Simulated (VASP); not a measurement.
A run of VASP 6.6.1 is set up as follows.

POSCAR

```
CdI2
1.0
    4.2487582184      0.0000000000      0.0000000000
   -2.1243791092      3.6795325517      0.0000000000
    0.0000000000      0.0000000000     34.4312534293
Cd I
5 10
Direct
    0.6666666667      0.3333333333      0.7999740059
    0.0000000000      0.0000000000      0.3999843034
    0.3333333333      0.6666666667      0.2000259941
    0.0000000000      0.0000000000      0.6000156966
    0.0000000000      0.0000000000      0.0000000000
    0.6666666667      0.3333333333      0.9500885714
    0.3333333333      0.6666666667      0.0499114286
    0.6666666667      0.3333333333      0.1501119443
    0.3333333333      0.6666666667      0.4498852121
    0.3333333333      0.6666666667      0.8498880557
    0.6666666667      0.3333333333      0.3500710938
    0.0000000000      0.0000000000      0.7500709713
    0.3333333333      0.6666666667      0.6499289062
    0.6666666667      0.3333333333      0.5501147879
    0.0000000000      0.0000000000      0.2499290287
```

The input INCAR.step1:

```
SYSTEM = CdI2
ALGO     = Normal         ! electronic algorithm
EDIFF    = 1E-5           ! SCF threshold, eV
ENCUT    = 550            ! plane-wave cutoff, eV
GGA      = PE             ! functional
GGA_COMPAT= .FALSE.      
ISMEAR   = -1             ! smearing method
LASPH    = .TRUE.         ! aspherical terms in the spheres
LCHARG   = .FALSE.        ! write CHGCAR
LREAL    = .FALSE.        ! projectors in reciprocal space
LWAVE    = .TRUE.         ! write WAVECAR
NBANDS   = 78             ! bands
NELM     = 120            ! most SCF steps
PREC     = Accurate       ! precision mode
SIGMA    = 0.02           ! smearing width, eV
```

Contents of INCAR.step2:

```
SYSTEM = CdI2
ALGO     = Normal         ! electronic algorithm
BPARAM   = 11.95        
CPARAM   = 0.0093       
EDIFF    = 1E-6           ! SCF threshold, eV
ENCUT    = 550            ! plane-wave cutoff, eV
GGA_COMPAT= .FALSE.      
ISIF     = 2              ! what is computed and relaxed
ISMEAR   = -1             ! smearing method
ISTART   = 1            
IVDW_NL  = 2            
LASPH    = .TRUE.         ! aspherical terms in the spheres
LCHARG   = .FALSE.        ! write CHGCAR
LMIXTAU  = .TRUE.       
LREAL    = .FALSE.        ! projectors in reciprocal space
LUSE_VDW = .TRUE.       
LWAVE    = .FALSE.        ! write WAVECAR
METAGGA  = R2SCAN         ! meta-GGA
NBANDS   = 78             ! bands
NELM     = 120            ! most SCF steps
PREC     = Accurate       ! precision mode
SIGMA    = 0.02           ! smearing width, eV
```

The input KPOINTS:

```
k-points
0
G
  6 6 2
  0 0 0
```

Potentials or basis: VASP PAW PBE potentials, release 64 (Cd, I).

Command:

```console
$ cat potpaw_PBE.64/Cd/POTCAR potpaw_PBE.64/I/POTCAR > POTCAR
$ cp INCAR.step1 INCAR
$ mpirun -np 1 vasp_std > vasp.out
$ cp INCAR.step2 INCAR
$ mpirun -np 1 vasp_std > vasp.out
```

(1) Estimate the largest force.

(2) Predict the pressure.

(3) Estimate the band gap on the k mesh.

## Answers

(1) 0.039 eV/Å.

(2) 0.2 GPa.

(3) 2.67 eV (least direct gap 2.83 eV).

Caveat: the PAW data sets were made with another functional, which shifts forces and pressure a little; spin-orbit coupling is left out, which moves the levels of the heavy elements.

The VASP run behind this (15 atoms in its input) took 1.7 h (wall time) on one MPI rank of virtual AMD Turin. The host was shared with other jobs.
